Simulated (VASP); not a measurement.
Input of a VASP 6.6.1 run:

File POSCAR:

```
Si4IO7
1.0
    4.1943470000      0.0000000000      0.0000000000
    0.0000000000      4.1943470000      0.0000000000
    0.0000000000      0.0000000000      5.3570950000
Si O I
4 7 1
Direct
    0.0325390000      0.0209850000      0.0226120000
    0.0049170000      0.9794260000      0.5013140000
    0.4931250000      0.5670710000      0.2613030000
    0.5460430000      0.4672210000      0.7222480000
    0.3232750000      0.3353670000      0.0112820000
    0.7330670000      0.7193350000      0.9912760000
    0.6580870000      0.6875790000      0.5178700000
    0.1570190000      0.8473840000      0.2637600000
    0.1645850000      0.7904320000      0.7435760000
    0.7911070000      0.1404980000      0.2303680000
    0.7936420000      0.1740060000      0.7641410000
    0.3184210000      0.2828260000      0.4929170000
```

The input INCAR.step1:

```
ALGO     = Normal         # electronic algorithm
EDIFF    = 1E-5           # SCF threshold, eV
ENCUT    = 580            # plane-wave cutoff, eV
GGA      = PE             # functional
GGA_COMPAT= False        
ISMEAR   = -1             # smearing method
LASPH    = True           # aspherical terms in the spheres
LCHARG   = False          # write CHGCAR
LREAL    = False          # projectors in reciprocal space
LWAVE    = True           # write WAVECAR
NBANDS   = 44             # bands
NELM     = 120            # most SCF steps
PREC     = Accurate       # precision mode
SIGMA    = 0.05           # smearing width, eV
```

INCAR.step2

```
ALGO     = Normal         # electronic algorithm
EDIFF    = 1E-6           # SCF threshold, eV
ENCUT    = 580            # plane-wave cutoff, eV
GGA_COMPAT= False        
ISIF     = 2              # what is computed and relaxed
ISMEAR   = -1             # smearing method
ISTART   = 1            
LASPH    = True           # aspherical terms in the spheres
LCHARG   = True           # write CHGCAR
LELF     = True           # ELF
LMIXTAU  = True         
LREAL    = False          # projectors in reciprocal space
LVHAR    = True         
LWAVE    = False          # write WAVECAR
METAGGA  = R2SCAN         # meta-GGA
NBANDS   = 44             # bands
NELM     = 120            # most SCF steps
PREC     = Accurate       # precision mode
SIGMA    = 0.05           # smearing width, eV
```

The input KPOINTS:

```
Automatic mesh
0
Gamma
  2 2 2
  0.5 0.5 0.5
```

Potentials or basis: VASP PAW PBE potentials, release 64 (Si, O, I).

Launch:

```bash
$ cat potpaw_PBE.64/Si/POTCAR potpaw_PBE.64/O/POTCAR potpaw_PBE.64/I/POTCAR > POTCAR
$ cp INCAR.step1 INCAR
$ mpirun -np 1 vasp_std > vasp.out
$ cp INCAR.step2 INCAR
$ mpirun -np 1 vasp_std > vasp.out
```

(1) Estimate the band gap on the k mesh.

(2) Estimate the pressure.

(3) What does it give for the largest force?

Answers

(1) zero (an odd number of electrons rules out a gap without spin polarisation).

(2) 156.8 GPa.

(3) 41.034 eV/Å.

Caveat: the k points lie up to 0.75 Å⁻¹ apart, too coarse for converged energies and pressures of a metal; atoms lie so close that the PAW spheres overlap strongly, which falsifies energies and pressures; the PAW data sets were made with another functional, which shifts forces and pressure a little; spin-orbit coupling is left out, which moves the levels of the heavy elements; an odd number of electrons without spin polarisation forces a metal; a magnetic or distorted state may lie lower.

The r2SCAN single point behind this (12 atoms in its input) took 2.1 min on one MPI rank of Intel Xeon (Emerald Rapids). The host was shared with other jobs.
